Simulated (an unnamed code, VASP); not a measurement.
# Two plane-wave programs on RbGaI3

Contents of INCAR:

```
SYSTEM = RbGaI3
PREC     = Accurate       ! precision mode
ENCUT    = 500            ! plane-wave cutoff, eV
EDIFF    = 1E-6           ! SCF threshold, eV
ISMEAR   = -1             ! smearing method
SIGMA    = 0.0309         ! smearing width, eV
LREAL    = .False.        ! projectors in reciprocal space
LASPH    = .True.         ! aspherical terms in the spheres
NELM     = 120            ! most SCF steps
ALGO     = Normal         ! electronic algorithm
ISIF     = 2              ! what is computed and relaxed
LWAVE    = .False.        ! write WAVECAR
LCHARG   = .False.        ! write CHGCAR
GGA      = PE             ! functional
NBANDS   = 30             ! bands
GGA_COMPAT= .False.
```

The input KPOINTS:

```
Automatic mesh
0
Gamma
  3 3 3
  0 0 0
```

Contents of POSCAR:

```
RbGaI3
1.0
    5.9741110000      0.0000000000      0.0000000000
    0.0000000000      5.9741110000      0.0000000000
    0.0000000000      0.0000000000      5.9741110000
Ga Rb I
1 1 3
Direct
    0.0000000000      0.0000000000      0.0000000000
    0.5000000000      0.5000000000      0.5000000000
    0.5000000000      0.0000000000      0.0000000000
    0.0000000000      0.5000000000      0.0000000000
    0.0000000000      0.0000000000      0.5000000000
```

Input for the unnamed code:

```yaml
crystal:
  lattice:
    - [5.974111, 0.0, 0.0]
    - [0.0, 5.974111, 0.0]
    - [0.0, 0.0, 5.974111]
  atoms:
    - { symbol: Ga, position: [0.0, 0.0, 0.0] }
    - { symbol: Rb, position: [0.5, 0.5, 0.5] }
    - { symbol: I, position: [0.5, 0.0, 0.0] }
    - { symbol: I, position: [0.0, 0.5, 0.0] }
    - { symbol: I, position: [0.0, 0.0, 0.5] }
  symmetry: { tolerance: 0.0003 }
kpoints:
  mp_grid: { grid: [3, 3, 3], shift: [0, 0, 0] }
magnetization:
  spin_polarized: false
scf:
  occupations: { method: fermi_dirac, width: 0.0309 }
hamiltonian:
  pseudopotentials: { kind: paw }
  xc: pbe
basis:
  ecutwfc: 420
output:
  forces: true
  stress: true
  eigenvalues: true
```

Alike in both runs: task single point; functional PBE; k mesh 3 × 3 × 3; occupations fermi-dirac, width 0.0309 eV; no spin polarisation.

|  | VASP | unnamed code |
| --- | --- | --- |
| version | VASP 6.6.1 | unnamed code |
| potentials or method | VASP PAW PBE potentials, release 64 (Ga_d, Rb_sv, I) | PAW plane waves |
| plane-wave cutoff (eV) | 500 | 420 |
| valence electrons in the cell | 43 | 73 |

|  | VASP | unnamed code | unnamed code less VASP |
| --- | --- | --- | --- |
| gap on the k mesh at the Fermi level (eV) | none | none | - |
| pressure (GPa) | -0.5 | -0.5 | -0.01 |

A gap of «none» marks a metal or a gap that the smearing closes. VASP's potentials hold 43 valence electrons a cell and the unnamed code's 73, so a difference there can come from the potentials and not from the codes.

Spin-orbit coupling is off throughout.
